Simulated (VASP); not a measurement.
# AlN (P6_3mc) in VASP: single point with PBE

Aim: the single point of AlN with PBE.

All numbers are computed with VASP 6.6.1; they aren't measurements. Logs are shortened: lines on timing, memory, paths and dates and some standing lists are left out, and cuts for length are marked.

**1. The cell of the first run**

It takes space group P6_3mc (No. 186, hexagonal). The conventional cell has a = 3.130 Å, b = 3.130 Å, c = 5.017 Å, α = 90.00°, β = 90.00°, γ = 120.00°. Within 2.5 Å of Al (site symmetry 3m) lie 4 N at 1.90 to 1.91 Å. Within 2.5 Å of N (site symmetry 3m) lie 4 Al at 1.90 to 1.91 Å.

**2. Single point, PBE**

INCAR reads:

```
ALGO = Normal
EDIFF = 1E-6
ENCUT = 600
GGA = PE
GGA_COMPAT = F
ISIF = 2
ISMEAR = 0
LASPH = T
LCHARG = T
LELF = T
LREAL = F
LVHAR = T
LWAVE = F
NBANDS = 16
NELM = 120
PREC = Accurate
SIGMA = 0.02
```

KPOINTS reads:

```
k-points
0
Gamma
  9 9 6
```

POSCAR reads:

```
AlN
1.0
    3.1297638590      0.0000000000      0.0000000000
   -1.5648819295      2.7104550098      0.0000000000
    0.0000000000      0.0000000000      5.0173207052
Al N
2 2
Direct
    0.3333333333      0.6666666667     -0.0022711161
    0.6666666667      0.3333333333      0.4977288839
    0.3333333333      0.6666666667      0.3792711161
    0.6666666667      0.3333333333      0.8792711161
```

Potentials or basis: VASP PAW PBE potentials, release 64 (Al, N).

Run with:

```
$ cat potpaw_PBE.64/Al/POTCAR potpaw_PBE.64/N/POTCAR > POTCAR
$ mpirun -np 1 vasp_std > vasp.out
```

OUTCAR:

```text
EDIFF = 1E-6
   ENCUT = 600
   GGA = PE
   ISIF = 2
   ISMEAR = 0
   LASPH = T
   LREAL = F
   NELM = 120
   PREC = Accurate

 ion  position               nearest neighbor table
   1  0.333  0.667  0.998-   4 1.90   4 1.90   4 1.90   3 1.91   2 3.09   2 3.09   2 3.09   2 3.09
                             2 3.09   2 3.09
   2  0.667  0.333  0.498-   3 1.90   3 1.90   3 1.90   4 1.91   1 3.09   1 3.09   1 3.09   1 3.09
                             1 3.09   1 3.09
   3  0.333  0.667  0.379-   2 1.90   2 1.90   2 1.90   1 1.91
   4  0.667  0.333  0.879-   1 1.90   1 1.90   1 1.90   2 1.91

  LATTYP: Found a hexagonal cell.
 ALAT       =     3.1297638590
 C/A-ratio  =     1.6030988059

  Lattice vectors:

 A1 = (   3.1297638590,   0.0000000000,   0.0000000000)
 A2 = (  -1.5648819295,   2.7104550098,   0.0000000000)
 A3 = (   0.0000000000,   0.0000000000,   5.0173207052)

Analysis of symmetry for initial positions (statically):
=====================================================================
 Subroutine PRICEL returns:
 Original cell was already a primitive cell.

 Routine SETGRP: Setting up the symmetry group for a
 hexagonal supercell.

 Subroutine GETGRP returns: Found 12 space group operations
 (whereof  6 operations were pure point group operations)
 out of a pool of 24 trial point group operations.

The static configuration has the point symmetry C_3v.
 The point group associated with its full space group is C_6v.

Analysis of symmetry for dynamics (positions and initial velocities):
=====================================================================
 Subroutine PRICEL returns:
 Original cell was already a primitive cell.

 Routine SETGRP: Setting up the symmetry group for a
 hexagonal supercell.

 Subroutine GETGRP returns: Found 12 space group operations
 (whereof  6 operations were pure point group operations)
 out of a pool of 24 trial point group operations.

The dynamic configuration has the point symmetry C_3v.
 The point group associated with its full space group is C_6v.

 Subroutine INISYM returns: Found 12 space group operations
 (whereof  6 operations are pure point group operations),
 and found     1 'primitive' translations

----------------------------------------------------------------------------------------

                                     Primitive cell

  volume of cell :      42.5624

  direct lattice vectors                    reciprocal lattice vectors
     3.129763859  0.000000000  0.000000000     0.319512923  0.184470872  0.000000000
    -1.564881930  2.710455010  0.000000000     0.000000000  0.368941745  0.000000000
     0.000000000  0.000000000  5.017320705     0.000000000  0.000000000  0.199309564

  length of vectors
     3.129763859  3.129763859  5.017320705     0.368941745  0.368941745  0.199309564

  position of ions in fractional coordinates (direct lattice)
     0.333333333  0.666666667  0.997728884
     0.666666667  0.333333333  0.497728884
     0.333333333  0.666666667  0.379271116
     0.666666667  0.333333333  0.879271116

  ion indices of the primitive-cell ions
   primitive index   ion index
                 1           1
                 2           2
                 3           3
                 4           4

----------------------------------------------------------------------------------------

 KPOINTS: k-points

Automatic generation of k-mesh.
 Grid dimensions read from file:
 generate k-points for:    9    9    6

 Generating k-lattice:

  Cartesian coordinates                     Fractional coordinates (reciprocal lattice)
     0.035501436  0.020496764  0.000000000     0.111111111 -0.000000000  0.000000000
     0.000000000  0.040993527  0.000000000     0.000000000  0.111111111  0.000000000
     0.000000000  0.000000000  0.033218261     0.000000000  0.000000000  0.166666667

  Length of vectors
     0.040993527  0.040993527  0.033218261

  Shift w.r.t. Gamma in fractional coordinates (k-lattice)
     0.000000000  0.000000000  0.000000000

 Subroutine IBZKPT returns following result:
 ===========================================

 Found     48 irreducible k-points:

 Following reciprocal coordinates:
            Coordinates               Weight
  0.000000  0.000000  0.000000      1.000000
  0.111111  0.000000  0.000000      6.000000
  0.222222  0.000000  0.000000      6.000000
  0.333333  0.000000  0.000000      6.000000
  0.444444  0.000000  0.000000      6.000000
  0.111111  0.111111  0.000000      6.000000
[... 16 lines left out ...]
  0.333333  0.222222  0.166667     24.000000
  0.333333  0.333333  0.166667      4.000000
 [... further k-points ...]
   k-points           NKPTS =     48   k-points in BZ     NKDIM =     48   number of bands    NBANDS=     16
   number of dos      NEDOS =    301   number of ions     NIONS =      4
   total plane-waves  NPLWV =  31360
   dimension x,y,z NGX =    28 NGY =   28 NGZ =   40
   dimension x,y,z NGXF=    56 NGYF=   56 NGZF=   80
   ions per type =               2   2
   NGX,Y,Z   is equivalent  to a cutoff of  14.87, 14.87, 13.25 a.u.
   NGXF,Y,Z  is equivalent  to a cutoff of  29.75, 29.75, 26.51 a.u.
 SYSTEM =  unknown system
   PREC   = accura    normal or accurate (medium, high low for compatibility)
   ISTART =      0    job   : 0-new  1-cont  2-samecut
   ICHARG =      2    charge: 1-file 2-atom 10-const
   ISPIN  =      1    spin polarized calculation?
   LNONCOLLINEAR =      F non collinear calculations
   LSORBIT =      F    spin-orbit coupling
   LASPH  =      T    aspherical Exc in radial PAW
   ENCUT  =  600.0 eV  44.10 Ry    6.64 a.u.   6.25  6.25 10.02*2*pi/ulx,y,z
   NELM   =    120;   NELMIN=  2; NELMDL= -5     # of ELM steps
   EDIFF  = 0.1E-05   stopping-criterion for ELM
   LREAL  =      F    real-space projection
   EDIFFG = 0.1E-04   stopping-criterion for IOM
   NSW    =      0    number of steps for IOM
   IBRION =     -1    ionic relax: 0-MD 1-quasi-New 2-CG
   NFREE  =      0    steps in history (QN), initial steepest desc. (CG)
   ISIF   =      2    stress and relaxation
   ISYM   =      2    0-nonsym 1-usesym 2-fastsym
   POTIM  = 0.5000    time-step for ionic-motion
   TEBEG  =    0.0;   TEEND  =   0.0 temperature during run
   PSTRESS=    0.0 pullay stress
   NELECT =      16.0000    total number of electrons
   NUPDOWN=      -1.0000    fix difference up-down
   EMIN   =  10.00;   EMAX   =-10.00  energy-range for DOS
   EFERMI =   0.00;   METHOD = LEGACY
   ISMEAR =     0;   SIGMA  =   0.02  broadening in eV -4-tet -1-fermi 0-gaus
   EFERMI_NEDOS =   21; number of points for ismear=-14 and -15
   IALGO  =     38    algorithm
   IMIX   =      4    mixing-type and parameters
     AMIX     =   0.40;   BMIX     =  1.00
     AMIX_MAG =   1.60;   BMIX_MAG =  1.00
  volume/ion in A,a.u.               =      10.64        71.81
  Fermi-wavevector in a.u.,A,eV,Ry     =   1.181516  2.232742 18.993462  1.395980
  Thomas-Fermi vector in A             =   2.317788
   LORBIT       =      0    0 simple, 1 ext, 2 COOP (PROOUT), +10 PAW based schemes
   GGA     = PE    functional components
   LHFCALC =     F    Hartree Fock is set to
   AEXX    =    0.0000 exact exchange contribution
   IVDW    =     0    specifies the selected vdW correction
   LEPSILON=     F    determine dielectric tensor
   LRPA    =     F    only Hartree local field effects (RPA)
 non-spin polarized calculation
 Gauss-broadening in eV      SIGMA  =   0.02
  energy-cutoff  :      600.00
  volume of cell :       42.56
 maximum number of plane-waves:      1448
 NGX is ok and might be reduce to    28

 number of electron      16.0000000 magnetization

 Free energy of the ion-electron system (eV)
  ---------------------------------------------------
  ext. energy  EPLUGINS =         0.00000000
  ---------------------------------------------------
  free energy    TOTEN  =       -29.78356480 eV

  energy without entropy =      -29.78356480  energy(sigma->0) =      -29.78356480

 E-fermi :   6.1374     XC(G=0): -10.8289

 val. band max:        5.9682344380   @ k =   0.0000   0.0000   0.0000
 cond. band min:      10.0153447129   @ k =   0.0000   0.0000   0.0000
 fundamental gap:      4.0471102749
 Fermi energy:         6.1373621713

 k-point     1 :       0.0000    0.0000    0.0000
  band No.  band energies     occupation
      1      -9.1025      2.00000
      2      -7.0187      2.00000
      3       0.0605      2.00000
      4       5.1225      2.00000
      5       5.1225      2.00000
      6       5.7653      2.00000
[... 8 lines left out ...]
     15      18.9377      0.00000
     16      18.9377      0.00000

 k-point     2 :       0.1111    0.0000    0.0000
  band No.  band energies     occupation
      1      -8.9492      2.00000
      2      -6.9329      2.00000
      3       0.2445      2.00000
      4       4.4256      2.00000
      5       4.9288      2.00000
      6       5.0849      2.00000
[... 8 lines left out ...]
     15      18.8089      0.00000
     16      18.9738      0.00000

 k-point     3 :       0.2222    0.0000    0.0000
  band No.  band energies     occupation
      1      -8.5146      2.00000
      2      -6.7179      2.00000
      3       0.7787      2.00000
      4       2.9433      2.00000
      5       3.8388      2.00000
      6       4.5290      2.00000
[... 8 lines left out ...]
     15      17.9749      0.00000
     16      18.7833      0.00000

 k-point     4 :       0.3333    0.0000    0.0000
  band No.  band energies     occupation
      1      -7.8901      2.00000
      2      -6.5102      2.00000
      3       1.5113      2.00000
      4       1.6183      2.00000
      5       2.6762      2.00000
      6       4.1561      2.00000
[... 8 lines left out ...]
     15      17.8693      0.00000
     16      20.1886      0.00000

 k-point     5 :       0.4444    0.0000    0.0000
  band No.  band energies     occupation
      1      -7.3015      2.00000
      2      -6.4876      2.00000
      3       0.7012      2.00000
      4       1.9422      2.00000
      5       2.4823      2.00000
      6       3.9415      2.00000
[... 8 lines left out ...]
     15      18.5302      0.00000
     16      20.9158      0.00000

 k-point     6 :       0.1111    0.1111    0.0000
  band No.  band energies     occupation
      1      -8.6548      2.00000
      2      -6.7818      2.00000
      3       0.6040      2.00000
      4       3.6035      2.00000
      5       3.8167      2.00000
      6       4.8518      2.00000
[... 8 lines left out ...]
     15      18.2646      0.00000
     16      19.0033      0.00000
[... 267 lines left out ...]
 k-point    21 :       0.4444    0.1111    0.1667
  band No.  band energies     occupation
      1      -7.0692      2.00000
      2      -6.5391      2.00000
      3       0.5814      2.00000
      4       1.5810      2.00000
      5       2.9843      2.00000
      6       3.6917      2.00000
[... 8 lines left out ...]
     15      18.5338      0.00000
     16      20.7572      0.00000

 k-point    22 :       0.2222    0.2222    0.1667
  band No.  band energies     occupation
      1      -7.4940      2.00000
      2      -6.5225      2.00000
      3       1.4331      2.00000
      4       1.6720      2.00000
      5       2.9249      2.00000
      6       3.3430      2.00000
[... 8 lines left out ...]
     15      18.0302      0.00000
     16      20.7379      0.00000

 k-point    23 :       0.3333    0.2222    0.1667
  band No.  band energies     occupation
      1      -6.9906      2.00000
      2      -6.5123      2.00000
      3       1.0431      2.00000
      4       1.7014      2.00000
      5       2.5136      2.00000
      6       3.5136      2.00000
[... 8 lines left out ...]
     15      18.6021      0.00000
     16      20.5582      0.00000

 k-point    24 :       0.3333    0.3333    0.1667
  band No.  band energies     occupation
      1      -6.6601      2.00000
      2      -6.6601      2.00000
      3       1.3531      2.00000
      4       1.8356      2.00000
      5       1.8356      2.00000
      6       3.3252      2.00000
[... 8 lines left out ...]
     15      18.9205      0.00000
     16      20.8055      0.00000

 [... further k-points ...]
[... 5 lines left out ...]
  --------------------------------------------------------------------------------------
  -------------------------------------------------------------------------------------
  Total       -0.0819490     -0.0819490     -0.0693489      0.0000000      0.0000000      0.0000000
  in kB       -3.0848103     -3.0848103     -2.6105048      0.0000000      0.0000000      0.0000000
  external PRESSURE =      -2.9267085 kB  Pullay stress =       0.0000000 kB

 VOLUME and BASIS-vectors are now :
 -----------------------------------------------------------------------------
  energy-cutoff  :      600.00
  volume of cell :       42.56
      direct lattice vectors                 reciprocal lattice vectors
     3.129763859  0.000000000  0.000000000     0.319512923  0.184470872  0.000000000
    -1.564881930  2.710455010  0.000000000     0.000000000  0.368941745  0.000000000
     0.000000000  0.000000000  5.017320705     0.000000000  0.000000000  0.199309564

 POSITION                                       TOTAL-FORCE (eV/Angst)
 -----------------------------------------------------------------------------------
     -0.00000      1.80697      5.00593        -0.000000      0.000000      0.000765
      1.56488      0.90349      2.49727         0.000000      0.000000      0.000765
     -0.00000      1.80697      1.90292        -0.000000      0.000000     -0.000765
      1.56488      0.90349      4.41159         0.000000     -0.000000     -0.000765
 -----------------------------------------------------------------------------------
    total drift:                               -0.000000      0.000000      0.000446

  FREE ENERGIE OF THE ION-ELECTRON SYSTEM (eV)
  ---------------------------------------------------
  free  energy   TOTEN  =       -29.7835648049 eV

  energy  without entropy=      -29.7835648049  energy(sigma->0) =      -29.78356480
```

It took 45 s on 1 thread of AMD EPYC (Zen 3), shared host; peak memory 0.16 GiB.

Results:

| Property | Result |
| --- | --- |
| Free energy | -29.7836 eV |
| Pressure | -0.3 GPa |
| Band gap on the k mesh | 4.05 eV |
